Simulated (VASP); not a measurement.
# MoS2 in VASP: further runs

MoS2 is run at these levels: PBE+D3(BJ), PBE; tasks: single point.

Everything below comes from runs of VASP 6.6.1. Logs are shortened: lines on timing, memory, paths and dates and some standing lists are left out, and cuts for length are marked.

### Step 1. The cell of the first run

The cell holds a slab with vacuum, 3 atoms: a = 3.185 Å, b = 3.185 Å, c = 26.251 Å, α = 90.00°, β = 90.00°, γ = 120.00°.

### Step 2. Single point, PBE+D3(BJ)

Contents of INCAR:

```
SYSTEM = MoS2
PREC = Accurate
ENCUT = 400
EDIFF = 1E-6
ISMEAR = 0
SIGMA = 0.02
LREAL = .FALSE.
LASPH = .TRUE.
NELM = 120
ALGO = Normal
ISIF = 2
LWAVE = .FALSE.
LCHARG = .FALSE.
LDIPOL = .TRUE.
IDIPOL = 3
DIPOL = 0.5 0.5 0.500
GGA = PE
IVDW = 12
NBANDS = 20
GGA_COMPAT = .FALSE.
NELMDL = -8
```

Contents of KPOINTS:

```
regular mesh
0
G
  12 12 1
  0 0 0
```

Contents of POSCAR:

```
MoS2
1.0
    3.1847432550      0.0000000000      0.0000000000
   -1.5923716280      2.7580685640      0.0000000000
    0.0000000000      0.0000000000     26.2508232100
S Mo
2 1
Direct
    0.3333333333      0.6666666667      0.4404702173
    0.3333333333      0.6666666667      0.5595297827
    0.6666666667      0.3333333333      0.5000000000
```

Potentials or basis: VASP PAW PBE potentials, release 64 (S, Mo_sv).

Started as:

```
$ cat potpaw_PBE.64/S/POTCAR potpaw_PBE.64/Mo_sv/POTCAR > POTCAR
$ mpirun -np 1 vasp_std > vasp.out
```

OUTCAR:

```text
SYSTEM = MoS2
   PREC = Accurate
   ENCUT = 400
   EDIFF = 1E-6
   ISMEAR = 0
   LREAL = .FALSE.
   LASPH = .TRUE.
   NELM = 120
   ISIF = 2
   GGA = PE
   IVDW = 12
   NELMDL = -8
 IVDW          = 12

 ion  position               nearest neighbor table
   1  0.333  0.667  0.440-   3 2.41   3 2.41   3 2.41
   2  0.333  0.667  0.560-   3 2.41   3 2.41   3 2.41
   3  0.667  0.333  0.500-   1 2.41   2 2.41   1 2.41   2 2.41   1 2.41   2 2.41

  LATTYP: Found a hexagonal cell.
 ALAT       =     3.1847432550
 C/A-ratio  =     8.2426811545

  Lattice vectors:

 A1 = (   3.1847432550,   0.0000000000,   0.0000000000)
 A2 = (  -1.5923716280,   2.7580685640,   0.0000000000)
 A3 = (   0.0000000000,   0.0000000000,  26.2508232100)

Analysis of symmetry for initial positions (statically):
=====================================================================
 Subroutine PRICEL returns:
 Original cell was already a primitive cell.

 Routine SETGRP: Setting up the symmetry group for a
 hexagonal supercell.

 Subroutine GETGRP returns: Found 12 space group operations
 (whereof 12 operations were pure point group operations)
 out of a pool of 24 trial point group operations.

The static configuration has the point symmetry D_3h.

Analysis of symmetry for dynamics (positions and initial velocities):
=====================================================================
 Subroutine PRICEL returns:
 Original cell was already a primitive cell.

 Routine SETGRP: Setting up the symmetry group for a
 hexagonal supercell.

 Subroutine GETGRP returns: Found 12 space group operations
 (whereof 12 operations were pure point group operations)
 out of a pool of 24 trial point group operations.

The dynamic configuration has the point symmetry D_3h.

 Subroutine INISYM returns: Found 12 space group operations
 (whereof 12 operations are pure point group operations),
 and found     1 'primitive' translations

----------------------------------------------------------------------------------------

                                     Primitive cell

  volume of cell :     230.5804

  direct lattice vectors                    reciprocal lattice vectors
     3.184743255  0.000000000  0.000000000     0.313997054  0.181286284  0.000000000
    -1.592371628  2.758068564  0.000000000     0.000000000  0.362572567  0.000000000
     0.000000000  0.000000000 26.250823210     0.000000000  0.000000000  0.038094043

  length of vectors
     3.184743255  3.184743256 26.250823210     0.362572567  0.362572567  0.038094043

  position of ions in fractional coordinates (direct lattice)
     0.333333333  0.666666667  0.440470217
     0.333333333  0.666666667  0.559529783
     0.666666667  0.333333333  0.500000000

  ion indices of the primitive-cell ions
   primitive index   ion index
                 1           1
                 2           2
                 3           3

----------------------------------------------------------------------------------------

 KPOINTS: regular mesh

Automatic generation of k-mesh.
 Grid dimensions read from file:
 generate k-points for:   12   12    1

 Generating k-lattice:

  Cartesian coordinates                     Fractional coordinates (reciprocal lattice)
     0.026166421  0.015107190  0.000000000     0.083333333 -0.000000000  0.000000000
     0.000000000  0.030214381  0.000000000     0.000000000  0.083333333  0.000000000
     0.000000000  0.000000000  0.038094043     0.000000000  0.000000000  1.000000000

  Length of vectors
     0.030214381  0.030214381  0.038094043

  Shift w.r.t. Gamma in fractional coordinates (k-lattice)
     0.000000000  0.000000000  0.000000000

 Subroutine IBZKPT returns following result:
 ===========================================

 Found     19 irreducible k-points:

 Following reciprocal coordinates:
            Coordinates               Weight
  0.000000  0.000000  0.000000      1.000000
  0.083333 -0.000000  0.000000      6.000000
  0.166667  0.000000  0.000000      6.000000
  0.250000  0.000000  0.000000      6.000000
  0.333333 -0.000000  0.000000      6.000000
  0.416667 -0.000000  0.000000      6.000000
[... 11 lines left out ...]
  0.333333  0.250000  0.000000     12.000000
  0.333333  0.333333  0.000000      2.000000
   k-points           NKPTS =     19   k-points in BZ     NKDIM =     19   number of bands    NBANDS=     20
   number of dos      NEDOS =    301   number of ions     NIONS =      3
   total plane-waves  NPLWV = 103680
   dimension x,y,z NGX =    24 NGY =   24 NGZ =  180
   dimension x,y,z NGXF=    48 NGYF=   48 NGZF=  360
   ions per type =               2   1
   NGX,Y,Z   is equivalent  to a cutoff of  12.53, 12.53, 11.40 a.u.
   NGXF,Y,Z  is equivalent  to a cutoff of  25.06, 25.06, 22.80 a.u.
 SYSTEM =  MoS2
   PREC   = accura    normal or accurate (medium, high low for compatibility)
   ISTART =      0    job   : 0-new  1-cont  2-samecut
   ICHARG =      2    charge: 1-file 2-atom 10-const
   ISPIN  =      1    spin polarized calculation?
   LNONCOLLINEAR =      F non collinear calculations
   LSORBIT =      F    spin-orbit coupling
   LASPH  =      T    aspherical Exc in radial PAW
   ENCUT  =  400.0 eV  29.40 Ry    5.42 a.u.   5.19  5.19 42.81*2*pi/ulx,y,z
   NELM   =    120;   NELMIN=  2; NELMDL= -8     # of ELM steps
   EDIFF  = 0.1E-05   stopping-criterion for ELM
   LREAL  =      F    real-space projection
   EDIFFG = 0.1E-04   stopping-criterion for IOM
   NSW    =      0    number of steps for IOM
   IBRION =     -1    ionic relax: 0-MD 1-quasi-New 2-CG
   NFREE  =      0    steps in history (QN), initial steepest desc. (CG)
   ISIF   =      2    stress and relaxation
   ISYM   =      2    0-nonsym 1-usesym 2-fastsym
   POTIM  = 0.5000    time-step for ionic-motion
   TEBEG  =    0.0;   TEEND  =   0.0 temperature during run
   PSTRESS=    0.0 pullay stress
   NELECT =      26.0000    total number of electrons
   NUPDOWN=      -1.0000    fix difference up-down
   EMIN   =  10.00;   EMAX   =-10.00  energy-range for DOS
   EFERMI =   0.00;   METHOD = LEGACY
   ISMEAR =     0;   SIGMA  =   0.02  broadening in eV -4-tet -1-fermi 0-gaus
   EFERMI_NEDOS =   21; number of points for ismear=-14 and -15
   IALGO  =     38    algorithm
   IMIX   =      4    mixing-type and parameters
     AMIX     =   0.40;   BMIX     =  1.00
     AMIX_MAG =   1.60;   BMIX_MAG =  1.00
  volume/ion in A,a.u.               =      76.86       518.68
  Fermi-wavevector in a.u.,A,eV,Ry     =   0.790906  1.494597  8.510894  0.625533
  Thomas-Fermi vector in A             =   1.896341
   LORBIT       =      0    0 simple, 1 ext, 2 COOP (PROOUT), +10 PAW based schemes
   GGA     = PE    functional components
   LHFCALC =     F    Hartree Fock is set to
   AEXX    =    0.0000 exact exchange contribution
   IVDW    =    12    specifies the selected vdW correction
   LEPSILON=     F    determine dielectric tensor
   LRPA    =     F    only Hartree local field effects (RPA)
 non-spin polarized calculation
 Gauss-broadening in eV      SIGMA  =   0.02
  energy-cutoff  :      400.00
  volume of cell :      230.58
 maximum number of plane-waves:      4215
 NGX is ok and might be reduce to    24

 dipolmoment           0.000000      0.000000      0.000000 electrons x Angstroem

 number of electron      26.0000000 magnetization

 dipolmoment           0.000000      0.000000     -0.000000 electrons x Angstroem

 Free energy of the ion-electron system (eV)
  ---------------------------------------------------
  ext. energy  EPLUGINS =         0.00000000
  ---------------------------------------------------
  free energy    TOTEN  =       -21.84947927 eV

  energy without entropy =      -21.84947927  energy(sigma->0) =      -21.84947927

 E-fermi :  -2.8646     XC(G=0):  -2.9284

 val. band max:       -2.9574360160   @ k =   0.0000   0.0000   0.0000
 cond. band min:      -1.2899604505   @ k =   0.3333   0.3333   0.0000
 fundamental gap:      1.6674755655
 Fermi energy:        -2.8645888484

 k-point     1 :       0.0000    0.0000    0.0000
  band No.  band energies     occupation
      1     -63.8196      2.00000
      2     -37.9605      2.00000
      3     -37.7581      2.00000
      4     -37.7581      2.00000
      5     -17.0195      2.00000
      6     -15.7222      2.00000
[... 12 lines left out ...]
     19       2.6175      0.00000
     20       3.0541      0.00000

 k-point     2 :       0.0833   -0.0000    0.0000
  band No.  band energies     occupation
      1     -63.8172      2.00000
      2     -37.9557      2.00000
      3     -37.7834      2.00000
      4     -37.7639      2.00000
      5     -16.9175      2.00000
      6     -15.6802      2.00000
[... 12 lines left out ...]
     19       2.7534      0.00000
     20       3.2174      0.00000

 k-point     3 :       0.1667    0.0000    0.0000
  band No.  band energies     occupation
      1     -63.8104      2.00000
      2     -37.9422      2.00000
      3     -37.8521      2.00000
      4     -37.7796      2.00000
      5     -16.6274      2.00000
      6     -15.5608      2.00000
[... 12 lines left out ...]
     19       3.1494      0.00000
     20       3.6359      0.00000

 k-point     4 :       0.2500    0.0000    0.0000
  band No.  band energies     occupation
      1     -63.8011      2.00000
      2     -37.9448      2.00000
      3     -37.9237      2.00000
      4     -37.8011      2.00000
      5     -16.1984      2.00000
      6     -15.3855      2.00000
[... 314 lines left out ...]
 k-point    18 :       0.3333    0.2500    0.0000
  band No.  band energies     occupation
      1     -63.7791      2.00000
      2     -38.0630      2.00000
      3     -37.9503      2.00000
      4     -37.8799      2.00000
      5     -14.9706      2.00000
      6     -14.8608      2.00000
[... 12 lines left out ...]
     19       5.2638      0.00000
     20       6.3457      0.00000

 k-point    19 :       0.3333    0.3333    0.0000
  band No.  band energies     occupation
      1     -63.7779      2.00000
      2     -38.0352      2.00000
      3     -37.9931      2.00000
      4     -37.8774      2.00000
      5     -14.8932      2.00000
      6     -14.8205      2.00000
[... 12 lines left out ...]
     19       4.6657      0.00000
     20       6.6622      0.00000

------------------------ aborting loop because EDIFF is reached ----------------------------------------

 vacuum level on the upper side and lower side of the slab       (xc-potential included)        -0.008        -0.008

 Edisp (eV)   -0.93943

 E8    (eV) :    -0.4066

  FORCE on cell =-STRESS in cart. coord.  units (eV):
  Direction    XX          YY          ZZ          XY          YZ          ZX
  --------------------------------------------------------------------------------------
  -------------------------------------------------------------------------------------
  Total      -1.10927    -1.10927    -0.47186     0.00000     0.00000    -0.00000
  in kB      -7.70769    -7.70769    -3.27871     0.00000     0.00000    -0.00000
  external pressure =       -6.23 kB  Pullay stress =        0.00 kB

 VOLUME and BASIS-vectors are now :
 -----------------------------------------------------------------------------
  energy-cutoff  :      400.00
  volume of cell :      230.58
      direct lattice vectors                 reciprocal lattice vectors
     3.184743255  0.000000000  0.000000000     0.313997054  0.181286284  0.000000000
    -1.592371628  2.758068564  0.000000000     0.000000000  0.362572567  0.000000000
     0.000000000  0.000000000 26.250823210     0.000000000  0.000000000  0.038094043

 POSITION                                       TOTAL-FORCE (eV/Angst)
 -----------------------------------------------------------------------------------
     -0.00000      1.83871     11.56271         0.000000      0.000000      0.110722
     -0.00000      1.83871     14.68812         0.000000     -0.000000     -0.110722
      1.59237      0.91936     13.12541        -0.000000      0.000000      0.000000
 -----------------------------------------------------------------------------------
    total drift:                               -0.000000      0.000000      0.000000

  FREE ENERGIE OF THE ION-ELECTRON SYSTEM (eV)
  ---------------------------------------------------
  free  energy   TOTEN  =       -22.7889117437 eV

  energy  without entropy=      -22.7889117437  energy(sigma->0) =      -22.78891174

 vacuum level on the upper side and lower side of the slab         2.953         2.953
```

It took 2.6 min on 1 thread of Intel Xeon 8481C, shared host; peak memory 0.3 GiB.

Results:

* Free energy: -22.7889 eV
* Largest force: 0.111 eV/Å
* Band gap on the k mesh: 1.67 eV (least direct gap 1.68 eV)
* Dispersion energy per atom: -0.313 eV

Forces in eV/Å, atoms in the order of the input:
```
S    0.000  0.000  0.111
S    0.000  0.000 -0.111
Mo   0.000  0.000  0.000
```

Levels at points of the mesh, in eV from the valence-band top:
```csv
k point,band 9,band 10,band 11,band 12,band 13,band 14,band 15,band 16,band 17,band 18
"(0.00, 0.00, 0.00)",-2.60,-1.77,-1.50,-1.50,0.00,2.76,2.76,3.01,3.01,5.40
"(0.50, 0.00, 0.00)",-4.06,-3.15,-1.87,-0.97,-0.62,2.24,2.75,3.88,4.30,6.17
```

[end of part 1 of 3]
